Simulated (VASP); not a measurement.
The system is Li5Ru2.

```xyz
7
Lattice="3.4239 0.0000 0.0000 -1.7120 2.9652 0.0000 0.0000 0.0000 8.0669" Properties=species:S:1:pos:R:3 pbc="T T T"
Li    0.0000    1.9768    2.6419
Li    1.7120    0.9884    2.6419
Li    1.7120    0.9884    5.4250
Li    0.0000    1.9768    5.4250
Li    0.0000    0.0000    0.0000
Ru    0.0000    1.9768    0.0000
Ru    1.7120    0.9884    0.0000
```

The cell was generated, and may not be a known phase.

| Property | Result |
| --- | --- |
| Program | VASP 6.6.1 |
| Task | relaxation of cell and atoms |
| Functional | PBE |
| Potentials or basis | VASP PAW PBE potentials, release 64 (Li_sv, Ru_pv) |
| Cutoff | 750 eV |
| k mesh | 6 × 6 × 2 |
| Occupations | gaussian, width 0.1 eV |
| Spin | no spin polarisation |

At the start: pressure 94.9 GPa; volume 11.70 Å³/atom.

Problem. Where does the relaxation end?

Solution. Over 10 steps the energy falls by 2119.4 meV/atom and the volume is 18.53 Å³/atom (+58.4 %); space group P6/mmm (No. 191, to 0.1 Å) before and after.

Step by step:
| step | energy change (eV) | largest force (eV/Å) | pressure (GPa) | volume (Å³) |
| --- | --- | --- | --- | --- |
| 1 | 0.0000 | 0.0297 | 94.94 | 81.90 |
| 2 | -11.3913 | 0.6305 | -10.33 | 183.12 |
| 3 | -14.7011 | 0.4671 | -0.72 | 130.30 |
| 4 | -14.7030 | 0.4737 | -1.55 | 132.10 |
| 5 | -14.7736 | 0.3560 | -0.88 | 129.77 |
| 6 | -14.8003 | 0.2005 | -0.01 | 127.31 |
| 7 | -14.8147 | 0.1461 | 0.39 | 126.95 |
| 8 | -14.8221 | 0.0753 | 0.98 | 126.43 |
| 9 | -14.8323 | 0.0528 | 0.41 | 128.13 |
| 10 | -14.8357 | 0.0352 | -0.08 | 129.71 |

Final structure:
```yaml
crystal:
  lattice:
    - [4.37110, 0.00000, 0.00000]
    - [-2.18555, 3.78548, 0.00000]
    - [0.00000, 0.00000, 7.83929]
  atoms:
    - { symbol: Li, position: [0.33333, 0.66667, 0.31437] }
    - { symbol: Li, position: [0.66667, 0.33333, 0.31437] }
    - { symbol: Li, position: [0.66667, 0.33333, 0.68563] }
    - { symbol: Li, position: [0.33333, 0.66667, 0.68563] }
    - { symbol: Li, position: [0.00000, 0.00000, 0.00000] }
    - { symbol: Ru, position: [0.33333, 0.66667, 0.00000] }
    - { symbol: Ru, position: [0.66667, 0.33333, 0.00000] }
```

Caveat: the k points lie up to 0.40 Å⁻¹ apart in the final cell, too coarse for converged energies and pressures of a metal; the volume moved by over 15 % at a fixed basis, so the end points are rough.

Cost: the PBE cell relaxation behind this (7 atoms in its input) took 9 min on one MPI rank of AMD EPYC 7R43 (Zen 3). The command was `mpirun -np 1 vasp_std > vasp.out`. The host was shared, so the time is rough.
